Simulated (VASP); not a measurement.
# LaAs in VASP: notebook, part 2 of 2

VASP 6.6.1. Earlier steps stand in the parts before.

### 4 Single point, PBEsol

This run uses another cell than the first one.

INCAR reads:

```
SYSTEM = LaAs
PREC = Accurate
ENCUT = 400
EDIFF = 1E-6
ISMEAR = -1
SIGMA = 0.02
LREAL = .False.
LASPH = .True.
NELM = 200
ALGO = Normal
ISIF = 2
LWAVE = .False.
LCHARG = .False.
LDIPOL = .True.
IDIPOL = 3
DIPOL = 0.5 0.5 0.333
GGA = PS
NBANDS = 15
GGA_COMPAT = .False.
LMAXMIX = 6
NELMDL = -8
```

KPOINTS reads:

```
regular mesh
0
Gamma
  6 6 1
  0 0 0
```

POSCAR reads:

```
LaAs
1.0
    4.9009432230      0.0000000000      0.0000000000
   -2.4504716115      4.2443413336      0.0000000000
    0.0000000000      0.0000000000     24.6000000000
La As
1 1
Direct
    0.3333333333      0.6666666667      0.3332924995
    0.6666666667      0.3333333333      0.3333741672
```

Potentials or basis: VASP PAW PBE potentials, release 64 (La, As).

Started as:

```console
$ cat potpaw_PBE.64/La/POTCAR potpaw_PBE.64/As/POTCAR > POTCAR
$ mpirun -np 1 vasp_std > vasp.out
```

OUTCAR:

```text
SYSTEM = LaAs
   PREC = Accurate
   ENCUT = 400
   EDIFF = 1E-6
   ISMEAR = -1
   LREAL = .False.
   LASPH = .True.
   NELM = 200
   ISIF = 2
   GGA = PS
   NELMDL = -8

 ion  position               nearest neighbor table
   1  0.333  0.667  0.333-   2 2.83   2 2.83   2 2.83
   2  0.667  0.333  0.333-   1 2.83   1 2.83   1 2.83

  LATTYP: Found a hexagonal cell.
 ALAT       =     4.9009432230
 C/A-ratio  =     5.0194419483

  Lattice vectors:

 A1 = (   4.9009432230,   0.0000000000,   0.0000000000)
 A2 = (  -2.4504716115,   4.2443413336,   0.0000000000)
 A3 = (   0.0000000000,   0.0000000000,  24.6000000000)

Analysis of symmetry for initial positions (statically):
=====================================================================
 Subroutine PRICEL returns:
 Original cell was already a primitive cell.

 Routine SETGRP: Setting up the symmetry group for a
 hexagonal supercell.

 Subroutine GETGRP returns: Found  6 space group operations
 (whereof  6 operations were pure point group operations)
 out of a pool of 24 trial point group operations.

[... 166 lines left out ...]
     10      -0.4424      0.00000
     11      -0.3399      0.00000
     12      -0.3399      0.00000
     13      -0.2918      0.00000
     14      -0.2918      0.00000
[... 95 lines left out ...]
      2     -19.0681      2.00000
      3     -19.0408      2.00000
      4     -18.9037      2.00000
      5     -10.9011      2.00000
      6      -3.8378      2.00000
      7      -3.5044      2.00000
      8      -2.6135      2.00000
      9      -1.0851      0.00000
     10      -1.0015      0.00000
     11      -0.3356      0.00000
     12      -0.3348      0.00000
     13      -0.3347      0.00000
     14      -0.2477      0.00000
     15      -0.2228      0.00000

------------------------ aborting loop because EDIFF is reached ----------------------------------------

 vacuum level on the upper side and lower side of the slab       (xc-potential included)        -0.002        -0.010

  FORCE on cell =-STRESS in cart. coord.  units (eV):
  Direction    XX          YY          ZZ          XY          YZ          ZX
  --------------------------------------------------------------------------------------
  -------------------------------------------------------------------------------------
  Total        0.0344473      0.0344473     -0.0081668     -0.0000000      0.0000000      0.0000000
  in kB        0.1078551      0.1078551     -0.0255705     -0.0000000      0.0000000      0.0000000
  external PRESSURE =       0.0633799 kB  Pullay stress =       0.0000000 kB

 VOLUME and BASIS-vectors are now :
 -----------------------------------------------------------------------------
  energy-cutoff  :      400.00
  volume of cell :      511.71
      direct lattice vectors                 reciprocal lattice vectors
     4.900943223  0.000000000  0.000000000     0.204042356  0.117803909  0.000000000
    -2.450471611  4.244341334  0.000000000     0.000000000  0.235607818  0.000000000
     0.000000000  0.000000000 24.600000000     0.000000000  0.000000000  0.040650407

 POSITION                                       TOTAL-FORCE (eV/Angst)
 -----------------------------------------------------------------------------------
     -0.00000      2.82956      8.19900         0.000000     -0.000000      0.000244
      2.45047      1.41478      8.20100        -0.000000      0.000000     -0.000244
 -----------------------------------------------------------------------------------
    total drift:                                0.000000     -0.000000      0.000501

  FREE ENERGIE OF THE ION-ELECTRON SYSTEM (eV)
  ---------------------------------------------------
  free  energy   TOTEN  =       -11.0539452121 eV

  energy  without entropy=      -11.0539452121  energy(sigma->0) =      -11.05394521

 vacuum level on the upper side and lower side of the slab         1.123         1.115
```

stdout:

```text
POSCAR found type information on POSCAR LaAs
 POSCAR found :  2 types and       2 ions
 scaLAPACK will be used
 -----------------------------------------------------------------------------
|                                                                             |
|                                                                             |
|     You enforced a specific xc type in the INCAR file but a different       |
|     I HOPE YOU KNOW WHAT YOU ARE DOING!                                     |
|                                                                             |
 -----------------------------------------------------------------------------

 LDA part: xc-table for (Slater+PW92), standard interpolation
 POSCAR, INCAR and KPOINTS ok, starting setup
 FFT: planning ... GRIDC
 FFT: planning ... GRID_SOFT
 FFT: planning ... GRID
 WAVECAR not read
 entering main loop
```

Run time: 77 s. Hardware: 1 thread of Intel Xeon 8481C, shared host; peak memory 0.43 GiB.

What came out:

```yaml
Free_energy: -11.0539 eV
Band_gap_on_the_k_mesh: 1.26 eV (least direct gap 1.53 eV)
```

Levels at points of the mesh, in eV from the valence-band top:
| k point | band 4 | band 5 | band 6 | band 7 | band 8 | band 9 | band 10 | band 11 | band 12 | band 13 |
| --- | --- | --- | --- | --- | --- | --- | --- | --- | --- | --- |
| (0.00, 0.00, 0.00) | -16.20 | -9.02 | -1.43 | -1.43 | -0.47 | 1.26 | 2.17 | 2.27 | 2.27 | 2.32 |
| (0.50, 0.00, 0.00) | -16.24 | -8.38 | -1.35 | -0.90 | -0.15 | 1.91 | 2.16 | 2.25 | 2.25 | 2.30 |

Caveat: the PAW data sets were made with another functional, which shifts forces and pressure a little; spin-orbit coupling is left out, which moves the levels of the heavy elements.

### 5 Single point, LDA

This run uses another cell than the first one.

INCAR: that of step 4 with these lines changed.

```diff
@@ -16,3 +16,2 @@
 DIPOL = 0.5 0.5 0.333
-GGA = PS
 NBANDS = 15
```

KPOINTS reads:

```
Automatic mesh
0
Gamma
  6 6 1
  0 0 0
```

POSCAR reads:

```
LaAs
1.0
    4.8658602277      0.0000000000      0.0000000000
   -2.4329301138      4.2139585684      0.0000000000
    0.0000000000      0.0000000000     24.6000000000
La As
1 1
Direct
    0.3333333333      0.6666666667      0.3332922381
    0.6666666667      0.3333333333      0.3333744286
```

Potentials or basis: VASP PAW LDA potentials, release 64 (La, As).

Started as:

```console
$ cat potpaw_LDA.64/La/POTCAR potpaw_LDA.64/As/POTCAR > POTCAR
$ mpirun -np 1 vasp_std > vasp.out
```

It took 65 s on 1 thread of Intel Xeon 8481C, shared host; peak memory 0.34 GiB.

The run converged. Its results:

* Free energy: -11.3860 eV
* Band gap on the k mesh: 1.08 eV (least direct gap 1.49 eV)

Levels at points of the mesh, in eV from the valence-band top:
| k point | band 6 | band 7 | band 8 | band 9 | band 10 | band 11 |
| --- | --- | --- | --- | --- | --- | --- |
| (0.00, 0.00, 0.00) | -1.48 | -1.48 | -0.54 | 1.08 | 2.02 | 2.10 |
| (0.50, 0.00, 0.00) | -1.38 | -0.98 | -0.16 | 1.79 | 1.99 | 2.07 |

Caveat: spin-orbit coupling is left out, which moves the levels of the heavy elements.

### 6 Summary

| level | potentials or basis | cell | cutoff (eV) | smearing | gap on the mesh (eV) |
| --- | --- | --- | --- | --- | --- |
| PBE | VASP PAW PBE potentials, release 64 (La, As) | a = 4.953, b = 4.953, c = 24.600 Å, angles 90.0, 90.0, 120.0°, 2 atoms, atomic positions A | 400 | fermi-dirac 0.02 eV | 1.24 |
| r2SCAN | VASP PAW PBE potentials, release 64 (La, As) | a = 4.947, b = 4.947, c = 24.600 Å, angles 90.0, 90.0, 120.0°, 2 atoms, atomic positions B | 440 | gaussian 0.01 eV | 1.63 |
| PBEsol | VASP PAW PBE potentials, release 64 (La, As) | a = 4.901, b = 4.901, c = 24.600 Å, angles 90.0, 90.0, 120.0°, 2 atoms, atomic positions B | 400 | fermi-dirac 0.02 eV | 1.26 |
| LDA | VASP PAW LDA potentials, release 64 (La, As) | a = 4.866, b = 4.866, c = 24.600 Å, angles 90.0, 90.0, 120.0°, 2 atoms, atomic positions B | 400 | fermi-dirac 0.02 eV | 1.08 |

Alike in all rows: task single point; no spin polarisation; k mesh 6 × 6 × 1.

Caveats: spin-orbit coupling is left out, which moves the levels of the heavy elements; the PAW data sets were made with another functional, which shifts forces and pressure a little (at least some runs).

Absolute energies hang on the potentials; compare differences alone.
